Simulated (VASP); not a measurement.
Write the native input for VASP 6.6.1 that does the following.

```yaml
Task: single point
Functional: PBE
Potentials_or_basis: VASP PAW PBE potentials, release 64 (Pa, Cl)
Cutoff: 520 eV
k_mesh: 4 × 4 × 4
Occupations: gaussian, width 0.05 eV
Spin: collinear spin
Starting_moments: "[1.91, 0.0, 0.0, 0.0] μB"
Hubbard_terms: Pa f U = 3.0 eV
Dipole_correction: no
Further_INCAR_settings: ALGO = Normal; EDIFF = 1e-06; NBANDS = 29
```

The structure of PaCl3 lies in POSCAR:

```
PaCl3
1.0
    5.6276909577      0.0000000000      0.0000000000
    0.0000000000      5.6276909577      0.0000000000
    0.0000000000      0.0000000000      5.6276909577
Pa Cl
1 3
Direct
    0.0000000000      0.0000000000      0.0000000000
    0.5000000000      0.0000000000      0.0000000000
    0.0000000000      0.0000000000      0.5000000000
    0.0000000000      0.5000000000      0.0000000000
```

These files were run (other wordings do the same):

INCAR

```
PREC = Accurate
ENCUT = 520
EDIFF = 1E-6
ISMEAR = 0
SIGMA = 0.05
LREAL = F
LASPH = T
NELM = 150
ALGO = Normal
ISIF = 2
LWAVE = F
LCHARG = F
ISPIN = 2
MAGMOM = 1.91 0 0 0
LORBIT = 11
LMAXMIX = 6
LDAU = T
LDAUTYPE = 2
LDAUL = 3 -1
LDAUU = 3 0
LDAUJ = 0 0
LDAUPRINT = 1
GGA = PE
NBANDS = 29
```

KPOINTS

```
regular mesh
0
Gamma
  4 4 4
```

Potentials or basis: VASP PAW PBE potentials, release 64 (Pa, Cl).

Launch:

```bash
$ cat potpaw_PBE.64/Pa/POTCAR potpaw_PBE.64/Cl/POTCAR > POTCAR
$ mpirun -np 1 vasp_std > vasp.out
```

Results of the run:

```
Pressure                                              : -0.9 GPa
Band gap on the k mesh                                : zero (filled and empty bands overlap)
Net moment                                            : 2.00 μB per cell
Site moments                                          : Pa +1.92; Cl -0.02 μB
Valence electrons inside the program's atomic spheres : Pa 10.41; Cl 5.15
```

Caveat: spin-orbit coupling is left out, which moves the levels of the heavy elements.

Run time: 2.2 min on 1 thread of Intel(R) Xeon(R) 6975P-C (Granite Rapids), on a shared host, peak memory 0.34 GiB.
